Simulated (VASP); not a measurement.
# InAs (F-43m) in VASP: a series of runs

The runs below take InAs through single point, relaxation of cell and atoms, with b88 exchange, pbe correlation.

All numbers are computed with VASP 6.6.1; they aren't measurements. Logs are shortened: lines on timing, memory, paths and dates and some standing lists are left out, and cuts for length are marked.

## 1. The cell of the first run

The structure is cubic, space group F-43m (No. 216). The conventional cell has a = 6.179 Å, b = 6.179 Å, c = 6.179 Å, α = 90.00°, β = 90.00°, γ = 90.00°. Within 3.5 Å of In (site symmetry -43m) lie 4 As at 2.68 Å. As (site symmetry -43m) has 4 In at 2.68 Å within 3.5 Å.

## 2. Single point, b88 exchange, pbe correlation, non-collinear spin, zero start, spin-orbit coupling

File INCAR:

```
  PREC = Accurate
  ENCUT = 500
  EDIFF = 1E-6
  ISMEAR = 1
  SIGMA = 0.1
  LREAL = False
  LASPH = True
  NELM = 200
  ALGO = Normal
  ISIF = 2
  LWAVE = False
  LCHARG = False
  MAGMOM = 0 0 0 0 0 0
  LORBIT = 11
  LSORBIT = True
  GGA_COMPAT = False
  LORBMOM = True
  GGA = LIBXC
  LIBXC1 = GGA_X_B88
  LIBXC2 = GGA_C_PBE
  NBANDS = 30
```

File KPOINTS:

```
regular mesh
0
Gamma
  8 8 8
```

File POSCAR:

```
InAs
1.0
    0.0000000000      3.0895178907      3.0895178907
    3.0895178907      0.0000000000      3.0895178907
    3.0895178907      3.0895178907      0.0000000000
In As
1 1
Direct
    0.0000000000      0.0000000000      0.0000000000
    0.7500000000      0.7500000000      0.7500000000
```

Potentials or basis: VASP PAW PBE potentials, release 64 (In_d, As).

Run with:

```bash
$ cat potpaw_PBE.64/In_d/POTCAR potpaw_PBE.64/As/POTCAR > POTCAR
$ mpirun -np 1 vasp_ncl > vasp.out
```

OUTCAR:

```text
PREC = Accurate
   ENCUT = 500
   EDIFF = 1E-6
   ISMEAR = 1
   LREAL = False
   LASPH = True
   NELM = 200
   ISIF = 2
   LORBIT = 11
   LSORBIT = True
   GGA = LIBXC

 ion  position               nearest neighbor table
   1  0.000  0.000  0.000-   2 2.68   2 2.68   2 2.68   2 2.68
   2  0.750  0.750  0.750-   1 2.68   1 2.68   1 2.68   1 2.68

  LATTYP: Found a face centered cubic cell.
 ALAT       =     6.1790357814

  Lattice vectors:

 A1 = (   0.0000000000,   3.0895178907,   3.0895178907)
 A2 = (   3.0895178907,   0.0000000000,   3.0895178907)
 A3 = (   3.0895178907,   3.0895178907,   0.0000000000)

Analysis of symmetry for initial positions (statically):
=====================================================================
 Subroutine PRICEL returns:
 Original cell was already a primitive cell.

 Routine SETGRP: Setting up the symmetry group for a
 face centered cubic supercell.

 Subroutine GETGRP returns: Found 24 space group operations
 (whereof 24 operations were pure point group operations)
 out of a pool of 48 trial point group operations.

The static configuration has the point symmetry T_d .

Analysis of symmetry for dynamics (positions and initial velocities):
=====================================================================
 Subroutine PRICEL returns:
 Original cell was already a primitive cell.

 Routine SETGRP: Setting up the symmetry group for a
 face centered cubic supercell.

 Subroutine GETGRP returns: Found 24 space group operations
 (whereof 24 operations were pure point group operations)
 out of a pool of 48 trial point group operations.

The dynamic configuration has the point symmetry T_d .

Analysis of structural, dynamic, and magnetic symmetry:
=====================================================================
 Subroutine PRICEL returns:
 Original cell was already a primitive cell.

 Routine SETGRP: Setting up the symmetry group for a
 face centered cubic supercell.

 Subroutine GETGRP returns: Found 24 space group operations
 (whereof 24 operations were pure point group operations)
 out of a pool of 48 trial point group operations.

The overall configuration has the point symmetry T_d .

 Subroutine INISYM returns: Found 24 space group operations
 (whereof 24 operations are pure point group operations),
 and found     1 'primitive' translations

----------------------------------------------------------------------------------------

                                     Primitive cell

  volume of cell :      58.9796

  direct lattice vectors                    reciprocal lattice vectors
     0.000000000  3.089517891  3.089517891    -0.161837548  0.161837548  0.161837548
     3.089517891  0.000000000  3.089517891     0.161837548 -0.161837548  0.161837548
     3.089517891  3.089517891  0.000000000     0.161837548  0.161837548 -0.161837548

  length of vectors
     4.369238102  4.369238102  4.369238102     0.280310856  0.280310856  0.280310856

  position of ions in fractional coordinates (direct lattice)
     0.000000000  0.000000000  0.000000000
     0.750000000  0.750000000  0.750000000

  ion indices of the primitive-cell ions
   primitive index   ion index
                 1           1
                 2           2

----------------------------------------------------------------------------------------

 KPOINTS: regular mesh

Automatic generation of k-mesh.
 Grid dimensions read from file:
 generate k-points for:    8    8    8

 Generating k-lattice:

  Cartesian coordinates                     Fractional coordinates (reciprocal lattice)
    -0.020229694  0.020229694  0.020229694     0.125000000  0.000000000  0.000000000
[... 95 lines left out ...]

 number of electron      18.0000000 magnetization       0.0000000      0.0000000      0.0000000

 number of electron      18.0000009 magnetization      -0.0000000      0.0000000      0.0000000

 number of electron      18.0000009 magnetization      -0.0000000     -0.0000000      0.0000000

 Free energy of the ion-electron system (eV)
  ---------------------------------------------------
  ext. energy  EPLUGINS =         0.00000000
  ---------------------------------------------------
  free energy    TOTEN  =        -7.55051952 eV

  energy without entropy =       -7.55055635  energy(sigma->0) =       -7.55053180

 E-fermi :   3.9253     XC(G=0):  -8.8399

 val. band max:        3.7702455526   @ k =  -0.1250   0.0000   0.0000
 cond. band min:       3.9364700068   @ k =   0.0000   0.0000   0.0000
 fundamental gap:      0.1662244542
 Fermi energy:         3.9252755619

 k-point     1 :       0.0000    0.0000    0.0000
  band No.  band energies     occupation
      1     -10.9291      1.00000
      2     -10.9291      1.00000
      3     -10.9291      1.00000
      4     -10.9291      1.00000
      5     -10.1256      1.00000
      6     -10.1256      1.00000
[... 781 lines left out ...]
     29      14.5755      0.00000
     30      14.6023      0.00000

 [... further k-points ...]

------------------------ aborting loop because EDIFF is reached ----------------------------------------

  FORCE on cell =-STRESS in cart. coord.  units (eV):
  Direction    XX          YY          ZZ          XY          YZ          ZX
  --------------------------------------------------------------------------------------
  -------------------------------------------------------------------------------------
  Total        0.0251851      0.0251851      0.0251851      0.0000000     -0.0000000     -0.0000000
  in kB        0.6841504      0.6841504      0.6841504      0.0000000     -0.0000000     -0.0000000
  external PRESSURE =       0.6841504 kB  Pullay stress =       0.0000000 kB

 VOLUME and BASIS-vectors are now :
 -----------------------------------------------------------------------------
  energy-cutoff  :      500.00
  volume of cell :       58.98
      direct lattice vectors                 reciprocal lattice vectors
     0.000000000  3.089517891  3.089517891    -0.161837548  0.161837548  0.161837548
     3.089517891  0.000000000  3.089517891     0.161837548 -0.161837548  0.161837548
     3.089517891  3.089517891  0.000000000     0.161837548  0.161837548 -0.161837548

 POSITION                                       TOTAL-FORCE (eV/Angst)
 -----------------------------------------------------------------------------------
      0.00000      0.00000      0.00000        -0.000000     -0.000000     -0.000000
      4.63428      4.63428      4.63428         0.000000      0.000000      0.000000
 -----------------------------------------------------------------------------------
    total drift:                               -0.000000     -0.000000     -0.000000

  FREE ENERGIE OF THE ION-ELECTRON SYSTEM (eV)
  ---------------------------------------------------
  free  energy   TOTEN  =        -7.5505195196 eV

  energy  without entropy=       -7.5505563473  energy(sigma->0) =       -7.55053180

 orbital moment (x)

 # of ion     p       d       tot
 ----------------------------------------
  1         0.000   0.000   0.000
  2         0.000  -0.000   0.000
 ----------------------------------------
            0.000   0.000   0.000

 orbital moment (y)

 # of ion     p       d       tot
 ----------------------------------------
  1        -0.000  -0.000  -0.000
  2        -0.000  -0.000  -0.000
 ----------------------------------------
           -0.000  -0.000  -0.000

 orbital moment (z)

 # of ion     p       d       tot
 ----------------------------------------
  1         0.000  -0.000  -0.000
  2         0.000  -0.000   0.000
 ----------------------------------------
            0.000  -0.000   0.000

 Spin-Orbit-Coupling matrix elements

 Ion:    1  E_soc:     -0.0713532
 l=   1
     0.0000000    -0.0054969    -0.0054969
    -0.0054969     0.0000000    -0.0054969
    -0.0054969    -0.0054969     0.0000000
 l=   2
     0.0000000    -0.0012852     0.0000000    -0.0012852    -0.0051101
    -0.0012852     0.0000000    -0.0038326    -0.0012852    -0.0012775
     0.0000000    -0.0038326     0.0000000    -0.0038326     0.0000000
    -0.0012852    -0.0012852    -0.0038326     0.0000000    -0.0012775
    -0.0051101    -0.0012775     0.0000000    -0.0012775     0.0000000
 l=   3
     0.0000000     0.0000000     0.0000000     0.0000000     0.0000000     0.0000000     0.0000000
     0.0000000     0.0000000     0.0000000     0.0000000     0.0000000     0.0000000     0.0000000
     0.0000000     0.0000000     0.0000000     0.0000000     0.0000000     0.0000000     0.0000000
     0.0000000     0.0000000     0.0000000     0.0000000     0.0000000     0.0000000     0.0000000
     0.0000000     0.0000000     0.0000000     0.0000000     0.0000000     0.0000000     0.0000000
     0.0000000     0.0000000     0.0000000     0.0000000     0.0000000     0.0000000     0.0000000
     0.0000000     0.0000000     0.0000000     0.0000000     0.0000000     0.0000000     0.0000000

 Ion:    2  E_soc:     -0.0271465
 l=   1
     0.0000000    -0.0045226    -0.0045226
    -0.0045226     0.0000000    -0.0045226
    -0.0045226    -0.0045226     0.0000000
 l=   2
     0.0000000    -0.0000009     0.0000000    -0.0000009    -0.0000009
    -0.0000009     0.0000000    -0.0000007    -0.0000009    -0.0000002
     0.0000000    -0.0000007     0.0000000    -0.0000007     0.0000000
    -0.0000009    -0.0000009    -0.0000007     0.0000000    -0.0000002
    -0.0000009    -0.0000002     0.0000000    -0.0000002     0.0000000
 l=   3
     0.0000000     0.0000000     0.0000000     0.0000000     0.0000000     0.0000000     0.0000000
     0.0000000     0.0000000     0.0000000     0.0000000     0.0000000     0.0000000     0.0000000
     0.0000000     0.0000000     0.0000000     0.0000000     0.0000000     0.0000000     0.0000000
     0.0000000     0.0000000     0.0000000     0.0000000     0.0000000     0.0000000     0.0000000
     0.0000000     0.0000000     0.0000000     0.0000000     0.0000000     0.0000000     0.0000000
     0.0000000     0.0000000     0.0000000     0.0000000     0.0000000     0.0000000     0.0000000
     0.0000000     0.0000000     0.0000000     0.0000000     0.0000000     0.0000000     0.0000000

 total charge

# of ion       s       p       d       tot
------------------------------------------
    1        0.847   0.674   9.881  11.401
    2        1.228   1.531   0.019   2.778
--------------------------------------------------
tot          2.074   2.205   9.900  14.179

 magnetization (x)

# of ion       s       p       d       tot
------------------------------------------
    1       -0.000   0.000  -0.000  -0.000
    2       -0.000   0.000  -0.000  -0.000
--------------------------------------------------
tot         -0.000   0.000  -0.000  -0.000

 magnetization (y)

# of ion       s       p       d       tot
------------------------------------------
    1        0.000   0.000   0.000   0.000
    2       -0.000   0.000   0.000  -0.000
--------------------------------------------------
tot         -0.000   0.000   0.000  -0.000

 magnetization (z)

# of ion       s       p       d       tot
------------------------------------------
    1       -0.000  -0.000  -0.000  -0.000
    2        0.000   0.000  -0.000   0.000
--------------------------------------------------
tot         -0.000  -0.000  -0.000  -0.000
```

It took 3.1 min on 1 thread of AMD EPYC 7R43 (Zen 3), shared host; peak memory 0.33 GiB.

What came out:

| Item | Value |
| --- | --- |
| Free energy | -7.5505 eV |
| Pressure | 0.1 GPa |
| Net moment | 0.00 μB per cell |
| Valence electrons inside the program's atomic spheres | In 11.40; As 2.78 |

Moments on the atoms (μB; x, y, z):
```
In  0.00 0.00 0.00
As  0.00 0.00 0.00
```

Caveat: the PAW data sets were made with another functional, which shifts forces and pressure a little.

## 3. Relaxation of cell and atoms, b88 exchange, pbe correlation, non-collinear spin, zero start, spin-orbit coupling

This run uses another cell than the first one, of 27.49 Å³/atom.

File INCAR:

```
PREC     = Accurate       # precision mode
ENCUT    = 500            # plane-wave cutoff, eV
EDIFF    = 1E-7           # SCF threshold, eV
ISMEAR   = 1              # smearing method
SIGMA    = 0.1            # smearing width, eV
LREAL    = F              # projectors in reciprocal space
LASPH    = T              # aspherical terms in the spheres
NELM     = 200            # most SCF steps
ALGO     = Normal         # electronic algorithm
ISIF     = 3              # what is computed and relaxed
LWAVE    = F              # write WAVECAR
LCHARG   = F              # write CHGCAR
MAGMOM   = 0 0 0 0 0 0    # initial moments
LORBIT   = 11             # projections on sites
LSORBIT  = T              # spin-orbit coupling
GGA_COMPAT= F            
LORBMOM  = T            
GGA      = LIBXC          # functional
LIBXC1   = GGA_X_B88    
LIBXC2   = GGA_C_PBE    
IBRION   = 2              # ionic algorithm
NSW      = 60             # ionic steps
EDIFFG   = -0.01          # ionic threshold
NELMIN   = 4
```

File KPOINTS:

```
Automatic mesh
0
Gamma
  8 8 8
```

File POSCAR:

```
InAs
1.0
    0.0000000000      3.0180000000      3.0180000000
    3.0180000000      0.0000000000      3.0180000000
    3.0180000000      3.0180000000      0.0000000000
In As
1 1
Direct
    0.0000000000      0.0000000000      0.0000000000
    0.7500000000      0.7500000000      0.7500000000
```

Potentials or basis: VASP PAW PBE potentials, release 64 (In_d, As).

Run with:

```bash
$ cat potpaw_PBE.64/In_d/POTCAR potpaw_PBE.64/As/POTCAR > POTCAR
$ mpirun -np 1 vasp_ncl > vasp.out
```

Run time: 7 min. Hardware: 1 thread of AMD EPYC 7R43 (Zen 3), shared host; peak memory 0.33 GiB.

It converged, with:

* Free energy: -7.5499 eV
* Relaxed volume: 29.53 Å³/atom
* Relaxed cell: a = 4.371 Å, b = 4.371 Å, c = 4.371 Å, α = 60.00°, β = 60.00°, γ = 60.00°
* Space group after relaxing (to 0.1 Å): F-43m (No. 216)
* Energy gained by relaxing: 24.7 meV/atom
* Ionic steps: 3
* Pressure after relaxing: 0.0 GPa
* Net moment: 0.00 μB per cell
* Valence electrons inside the program's atomic spheres: In 11.40; As 2.78

The path:
```csv
step,energy change (eV),largest force (eV/Å),pressure (GPa),volume (Å³)
1,0.0000,0.0000,4.16,54.98
2,-0.0418,0.0000,-1.34,60.85
3,-0.0495,0.0000,0.01,59.06
```

Final structure:
```
In As
1.0
     0.00000    3.09093    3.09093
     3.09093    0.00000    3.09093
     3.09093    3.09093    0.00000
In As
1 1
Direct
  0.00000 0.00000 0.00000
  0.75000 0.75000 0.75000
```

Moments on the atoms (μB; x, y, z):
```
In  0.00 0.00 0.00
As  0.00 0.00 0.00
```

Caveat: the PAW data sets were made with another functional, which shifts forces and pressure a little. Zero-point motion and thermal expansion aren't in these numbers.
